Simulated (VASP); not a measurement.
**LiNbO3: single point with r2SCAN**

The system is LiNbO3.

```
Li Nb O
1.0
     2.56835    1.48284    4.62897
    -2.56835    1.48284    4.62897
     0.00000   -2.96568    4.62897
Li Nb O
2 2 6
Cartesian
  0.0000 0.0000 4.1953
  0.0000 0.0000 11.1387
  0.0000 0.0000 0.2789
  0.0000 0.0000 7.2224
  -0.6530 -1.4373 5.7816
  1.5712 0.1531 5.7816
  -0.9182 1.2842 5.7816
  -1.6502 -0.1986 8.0961
  0.6530 1.5284 8.0961
  0.9971 -1.3298 8.0961
```

```
Program                : VASP 6.6.1
Task                   : single point
Functional             : r2SCAN
Potentials or basis    : VASP PAW PBE potentials, release 64 (Li_sv, Nb_sv, O)
Cutoff                 : 520 eV
k mesh                 : 4 × 4 × 4
Occupations            : gaussian, width 0.01 eV
Spin                   : no spin polarisation
Dipole correction      : no
Further INCAR settings : ALGO = Normal; EDIFF = 1e-06; NBANDS = 45
```

* Largest force: 0.057 eV/Å
* Band gap on the k mesh: 4.03 eV (least direct gap 4.08 eV)

Forces in eV/Å, atoms in the order of the input:
```
Li   0.000  0.000  0.050
Li   0.000  0.000  0.050
Nb   0.000  0.000 -0.057
Nb   0.000  0.000 -0.057
O   -0.011  0.021  0.003
O   -0.013 -0.020  0.003
O    0.024 -0.001  0.003
O   -0.024 -0.001  0.003
O    0.011  0.021  0.003
O    0.013 -0.020  0.003
```

Levels at points of the mesh, in eV from the valence-band top:
```csv
k point,band 30,band 31,band 32,band 33,band 34,band 35,band 36,band 37,band 38,band 39
"(0.00, 0.00, 0.00)",-0.71,-0.65,-0.50,0.00,0.00,4.08,4.08,4.53,5.60,5.60
"(0.50, 0.00, 0.00)",-0.45,-0.28,-0.28,-0.19,-0.19,4.31,4.31,5.18,5.18,5.41
"(0.50, 0.50, 0.00)",-0.97,-0.67,-0.66,-0.47,-0.19,4.15,4.58,5.05,5.08,5.70
"(0.50, 0.50, 0.50)",-0.63,-0.30,-0.30,-0.30,-0.30,5.10,5.10,5.30,5.30,5.30
```

Wall time 4.3 min on 1 thread of AMD EPYC 9R45 96-Core Processor (Zen 5) (shared host), peak memory 0.28 GiB.

Caveat: the PAW data sets were made with another functional, which shifts forces and pressure a little. A k mesh can miss the band edges.
